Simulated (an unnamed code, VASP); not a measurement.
# One calculation of Zr2O, two programs

File POSCAR:

```
Zr2O
1.0
    4.8457251933      0.0000000000      0.0000000000
    0.0000000000      4.8457251933      0.0000000000
    0.0000000000      0.0000000000      4.8457251933
Zr O
4 2
Direct
    0.2436813128      0.2436813128      0.7373626256
    0.7563186872      0.2436813128      0.2626373744
    0.2436813128      0.7563186872      0.2626373744
    0.7563186872      0.7563186872      0.7373626256
    0.0000000000      0.0000000000      0.0000000000
    0.5000000000      0.5000000000      0.5000000000
```

File INCAR.step1:

```
SYSTEM = Zr2O
ALGO     = Normal         ! electronic algorithm
EDIFF    = 1E-4           ! SCF threshold, eV
ENCUT    = 520            ! plane-wave cutoff, eV
GGA      = PE             ! functional
ISMEAR   = 0              ! smearing method
LASPH    = .TRUE.         ! aspherical terms in the spheres
LCHARG   = .FALSE.        ! write CHGCAR
LREAL    = .FALSE.        ! projectors in reciprocal space
LWAVE    = .TRUE.         ! write WAVECAR
NBANDS   = 39             ! bands
NELM     = 60             ! most SCF steps
PREC     = Accurate       ! precision mode
SIGMA    = 0.15           ! smearing width, eV
```

File INCAR.step2:

```
SYSTEM = Zr2O
ALGO     = Normal         ! electronic algorithm
EDIFF    = 1E-7           ! SCF threshold, eV
ENCUT    = 520            ! plane-wave cutoff, eV
ISIF     = 2              ! what is computed and relaxed
ISMEAR   = 0              ! smearing method
ISTART   = 1            
LASPH    = .TRUE.         ! aspherical terms in the spheres
LCHARG   = .FALSE.        ! write CHGCAR
LMIXTAU  = .TRUE.       
LREAL    = .FALSE.        ! projectors in reciprocal space
LWAVE    = .FALSE.        ! write WAVECAR
METAGGA  = R2SCAN         ! meta-GGA
NBANDS   = 39             ! bands
NELM     = 60             ! most SCF steps
PREC     = Accurate       ! precision mode
SIGMA    = 0.15           ! smearing width, eV
```

KPOINTS

```
k-points
0
G
  10 10 10
  0 0 0
```

Input for the unnamed code:

```yaml
crystal:
  lattice:
    - [4.8457251933, 0.0, 0.0]
    - [0.0, 4.8457251933, 0.0]
    - [0.0, 0.0, 4.8457251933]
  atoms:
    - { symbol: Zr, position: [0.2436813128, 0.2436813128, 0.7373626256] }
    - { symbol: Zr, position: [0.7563186872, 0.2436813128, 0.2626373744] }
    - { symbol: Zr, position: [0.2436813128, 0.7563186872, 0.2626373744] }
    - { symbol: Zr, position: [0.7563186872, 0.7563186872, 0.7373626256] }
    - { symbol: O, position: [0.0, 0.0, 0.0] }
    - { symbol: O, position: [0.5, 0.5, 0.5] }
basis:
  ecutwfc: 500
kpoints:
  mp_grid: { grid: [10, 10, 10] }
hamiltonian:
  xc: r2scan
scf:
  occupations: { method: gaussian, width: 0.15 }
output:
  forces: true
  stress: true
  eigenvalues: true
```

Change from the starting cell: mode 4 (52.1 1/cm) frozen in, largest displacement +0.075 Å.

Alike in both runs: task single point; functional r2SCAN; k mesh 10 × 10 × 10; occupations gaussian, width 0.15 eV; no spin polarisation.

|  | VASP | unnamed code |
| --- | --- | --- |
| version | VASP 6.6.1 | unnamed code |
| potentials or method | VASP PAW PBE potentials, release 64 (Zr_sv, O) | scalar-relativistic, plane waves, PAW |
| plane-wave cutoff (eV) | 520 | 500 |
| valence electrons in the cell | 60 | 60 |

VASP gave:

```
gap on the k mesh at the Fermi level (eV)                     : none
pressure (GPa)                                                : 0.3
traceless stress, the component that is largest in VASP (GPa) : -0.21
rms of the force components (eV/Å)                            : 0.035
```

Task: Which values does the unnamed code return?

Result: gap on the k mesh at the Fermi level (eV): none; pressure (GPa): 0.1; traceless stress, the component that is largest in VASP (GPa): -0.21; rms of the force components (eV/Å): 0.036.

VASP's potentials were made for PBE, not for r2SCAN. Atom by atom the forces differ by 0.001 eV/Å (rms over components). A gap of «none» marks a metal or a gap that the smearing closes.

How long it took:

- unnamed code: 23 s of wall time on 2 threads of an Intel Xeon 6975P-C (Granite Rapids), started by `dft run input.yaml --threads 2 --pin off --max-ram 5120MiB --backend cpu --events-out ev --progress --plain --runs-dir out`.

Each run was timed once on a host shared with other jobs, which can slow it. A run may also have computed things that aren't shown. The unnamed code was a development build.
